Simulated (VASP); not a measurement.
Input of a VASP 6.6.1 run:

The input INCAR:

```
SYSTEM = W18S36F
ALGO     = Normal         ! electronic algorithm
EDIFF    = 1E-6           ! SCF threshold, eV
ENCUT    = 520            ! plane-wave cutoff, eV
GGA      = PE             ! functional
GGA_COMPAT= .False.      
ISIF     = 2              ! what is computed and relaxed
ISMEAR   = -1             ! smearing method
ISPIN    = 2              ! spin polarisation
LASPH    = .True.         ! aspherical terms in the spheres
LCHARG   = .False.        ! write CHGCAR
LMAXMIX  = 4              ! l up to which the mixer works
LORBIT   = 11             ! projections on sites
LREAL    = Auto         
LWAVE    = .False.        ! write WAVECAR
MAGMOM   = 0.01 0.01 0.02 0.03 0.04 0.02 0.04 0.02 0 0 0.02 0.03 0.02 0.03 0.04 0.02 0.01 0.01 0 0.01 0.01 0 0.01 0 0 0 0 0 0 0 0 0 0 0.01 0 0.06 0.06 0 0.01 0 0 0 0 0 0 0 0 0 0 0.01 0 0.01 0.01 0 0.17 ! initial moments
NBANDS   = 274            ! bands
NELM     = 200            ! most SCF steps
NUPDOWN  = 1.0            ! fixed moment
PREC     = Accurate       ! precision mode
SIGMA    = 0.01           ! smearing width, eV
```

The input KPOINTS:

```
k-points
0
Gamma
  1 1 1
  0 0 0
```

The input POSCAR:

```
W18S36F
1.0
    9.3812494600     -0.0000000900      0.0000000000
   -4.6906246600      8.1244004000      0.0000000000
    0.0000000000      0.0000000000     12.1647637100
W S F
18 36 1
Direct
    0.1173735744      0.2159818478      0.2534043466
    0.2162632427      0.1171921585      0.7463295808
    0.1178040544      0.5481632848      0.2535460674
    0.2117730801      0.4495712716      0.7388141039
    0.1165732969      0.8815907215      0.2550303544
    0.2159613730      0.7851492671      0.7457312954
    0.4497476514      0.2114707493      0.2609417721
    0.5484401940      0.1176191475      0.7462013415
    0.4516653619      0.5475318573      0.2558998328
    0.5478475622      0.4514768929      0.7438241478
    0.4504651791      0.8826720358      0.2571285456
    0.5476540942      0.7831627857      0.7438798826
    0.7853372945      0.2156783251      0.2540067422
    0.8818717920      0.1163834908      0.7447221513
    0.7833240569      0.5473583097      0.2558311920
    0.8829741994      0.4502771773      0.7426204253
    0.7829701394      0.8813647430      0.2532400196
    0.8816569420      0.7827801150      0.7464807551
    0.1026091660      0.2235561912      0.6150526371
    0.2311461044      0.1048332159      0.1271219924
    0.1051267567      0.2309678151      0.8726217996
    0.2237251990      0.1023343237      0.3846900040
    0.1038590116      0.5655950942      0.6139204327
    0.2316934102      0.4389679047      0.1247402774
    0.1043718104      0.5603537228      0.8721087604
    0.2278027030      0.4370501016      0.3827073103
    0.1043467416      0.8954382664      0.6177983543
    0.2295235502      0.7719983890      0.1259630714
    0.1045338832      0.8951186120      0.8756262147
    0.2265301022      0.7696675093      0.3834298069
    0.4373308376      0.2276075708      0.6170279324
    0.5605284211      0.1040601163      0.1276411147
    0.4392435425      0.2315150592      0.8749941432
    0.5657944983      0.1035722034      0.3858237703
    0.4377792392      0.5624076627      0.6131944013
    0.5587551624      0.4271500516      0.1324766381
    0.4274971105      0.5586113208      0.8672461095
    0.5626048704      0.4374879223      0.3865451160
    0.4374973022      0.8967789228      0.6167214735
    0.5579228554      0.7715604527      0.1281479885
    0.4384495981      0.8950153465      0.8746915480
    0.5627788272      0.7709415763      0.3837496651
    0.7699478905      0.2263417580      0.6163256582
    0.8953016276      0.1042549652      0.1241078771
    0.7722695727      0.2293258552      0.8737929691
    0.8956197003      0.1040543350      0.3819347511
    0.7712570096      0.5625797406      0.6159752198
    0.8952149529      0.4381708071      0.1250408998
    0.7718817988      0.5577578463      0.8715741015
    0.8969473273      0.4372261220      0.3830105632
    0.7717239319      0.8940934360      0.6168696063
    0.8944168906      0.7690135607      0.1259336422
    0.7692809006      0.8941949820      0.8738030802
    0.8942587040      0.7714219846      0.3828567583
    0.6050838031      0.6045516977     -0.0000412667
```

Potentials or basis: VASP PAW PBE potentials, release 64 (W_sv, S, F).

Launch:

```console
$ cat potpaw_PBE.64/W_sv/POTCAR potpaw_PBE.64/S/POTCAR potpaw_PBE.64/F/POTCAR > POTCAR
$ mpirun -np 1 vasp_gam > vasp.out
```

Predict the largest force.

0.989 eV/Å.

What does it give for the pressure?

9.4 GPa.

Stress tensor (GPa, compression positive):
```
10.13 -0.02  0.31
-0.02 10.10 -0.18
 0.31 -0.18  7.86
```

Caveat: the k points lie up to 0.77 Å⁻¹ apart; the total moment is fixed, so each spin has its own Fermi level and the state may be an excited one.

Time and hardware: the PBE single point behind this (55 atoms in its input) took 19 min of wall time on one MPI rank of AMD EPYC 7R43 (Zen 3). The host was shared, so the time is rough.
